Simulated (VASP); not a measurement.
Here is a VASP 6.6.1 calculation.

Contents of INCAR:

```
PREC = Accurate ; ENCUT = 520
EDIFF = 1E-7 ; ISMEAR = 0
SIGMA = 0.1 ; LREAL = F
LASPH = T ; NELM = 100
ALGO = Normal ; ISIF = 2
LWAVE = F ; LCHARG = F
GGA = PS ; NBANDS = 25
```

Contents of KPOINTS:

```
regular mesh
0
Gamma
  16 16 8
```

Contents of POSCAR:

```
CuO
1.0
    2.0443481111     -2.0423155926      0.1596133301
    2.0443481111      2.0423155926      0.1596133301
   -0.3973134859      0.0000000000      5.0764993259
Cu O
2 2
Direct
    0.0000000000      0.5000000000      0.0000000000
    0.5000000000      0.0000000000      0.5000000000
    0.5000401478      0.4999598522      0.2500000000
    0.4999598522      0.5000401478      0.7500000000
```

Potentials or basis: VASP PAW PBE potentials, release 64 (Cu, O).

The run is started by

```bash
$ cat potpaw_PBE.64/Cu/POTCAR potpaw_PBE.64/O/POTCAR > POTCAR
$ mpirun -np 1 vasp_std > vasp.out
```

Estimate the band gap on the k mesh.

zero (bands 17 and 18 overlap by 1.21 eV).

Predict the pressure.

0.8 GPa.

Stress tensor (GPa, compression positive):
```
 0.60  0.00 -0.03
 0.00  0.65  0.00
-0.03  0.00  1.07
```

Caveat: the PAW data sets were made with another functional, which shifts forces and pressure a little; semilocal functionals often make such compounds metallic where correlation or magnetic order opens a gap, which also shifts bond lengths. With open d or f shells a metallic result of PBEsol can be an artefact of self-interaction; +U or a hybrid may open a gap.

Cost: the PBEsol single point behind this (4 atoms in its input) took 14 min of wall time on one MPI rank of Intel Xeon 8259CL. The host was shared with other jobs, which can slow a run.
